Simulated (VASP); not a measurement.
Set up this calculation in VASP 6.6.1, as the native input.

| Item | Value |
| --- | --- |
| Task | single point |
| Functional | r2SCAN |
| Potentials or basis | VASP PAW PBE potentials, release 64 (Ga_d, Nb_sv) |
| Cutoff | 550 eV |
| k mesh | 8 × 8 × 8 |
| Occupations | methfessel-paxton, width 0.1921 eV |
| Spin | no spin polarisation |
| Dipole correction | no |
| Further INCAR settings | ALGO = Normal; EDIFF = 1e-06; NBANDS = 20 |

The system is NbGa.

```xyz
2
Lattice="0.0000 2.7439 2.7439 2.7439 0.0000 2.7439 2.7439 2.7439 0.0000" Properties=species:S:1:pos:R:3 pbc="T T T"
Ga    0.0000    0.0000    0.0000
Nb    1.3720    1.3720    1.3720
```

These files were run (other wordings do the same):

POSCAR

```
NbGa
1.0
    0.0000000000      2.7439260000      2.7439260000
    2.7439260000      0.0000000000      2.7439260000
    2.7439260000      2.7439260000      0.0000000000
Ga Nb
1 1
Direct
    0.0000000000      0.0000000000      0.0000000000
    0.2500000000      0.2500000000      0.2500000000
```

INCAR.step1

```
SYSTEM = NbGa
PREC     = Accurate       ! precision mode
ENCUT    = 550            ! plane-wave cutoff, eV
ISMEAR   = 1              ! smearing method
SIGMA    = 0.1921         ! smearing width, eV
LREAL    = .FALSE.        ! projectors in reciprocal space
LASPH    = .TRUE.         ! aspherical terms in the spheres
NELM     = 120            ! most SCF steps
NBANDS   = 20             ! bands
GGA      = PE             ! functional
ALGO     = Normal         ! electronic algorithm
EDIFF    = 1E-5           ! SCF threshold, eV
LWAVE    = .TRUE.         ! write WAVECAR
LCHARG   = .FALSE.        ! write CHGCAR
GGA_COMPAT= .FALSE.
```

INCAR.step2

```
SYSTEM = NbGa
PREC     = Accurate       ! precision mode
ENCUT    = 550            ! plane-wave cutoff, eV
EDIFF    = 1E-6           ! SCF threshold, eV
ISMEAR   = 1              ! smearing method
SIGMA    = 0.1921         ! smearing width, eV
LREAL    = .FALSE.        ! projectors in reciprocal space
LASPH    = .TRUE.         ! aspherical terms in the spheres
NELM     = 120            ! most SCF steps
ALGO     = Normal         ! electronic algorithm
ISIF     = 2              ! what is computed and relaxed
LWAVE    = .FALSE.        ! write WAVECAR
LCHARG   = .FALSE.        ! write CHGCAR
METAGGA  = R2SCAN         ! meta-GGA
LMIXTAU  = .TRUE.       
NBANDS   = 20             ! bands
ISTART   = 1            
GGA_COMPAT= .FALSE.
```

KPOINTS

```
Automatic mesh
0
G
  8 8 8
  0 0 0
```

Potentials or basis: VASP PAW PBE potentials, release 64 (Ga_d, Nb_sv).

Run with:

```bash
$ cat potpaw_PBE.64/Ga_d/POTCAR potpaw_PBE.64/Nb_sv/POTCAR > POTCAR
$ cp INCAR.step1 INCAR
$ mpirun -np 1 vasp_std > vasp.out
$ cp INCAR.step2 INCAR
$ mpirun -np 1 vasp_std > vasp.out
```

It gave:

```
Pressure               : 18.3 GPa
Band gap on the k mesh : zero (bands 13 and 14 overlap by 0.73 eV)
```

Caveat: the cell stands under pressure; the PAW data sets were made with another functional, which shifts forces and pressure a little.

It took 95 s on 1 thread of AMD EPYC 7R43 64-Core Processor (Zen 3), with other jobs on the host, peak memory 0.15 GiB.
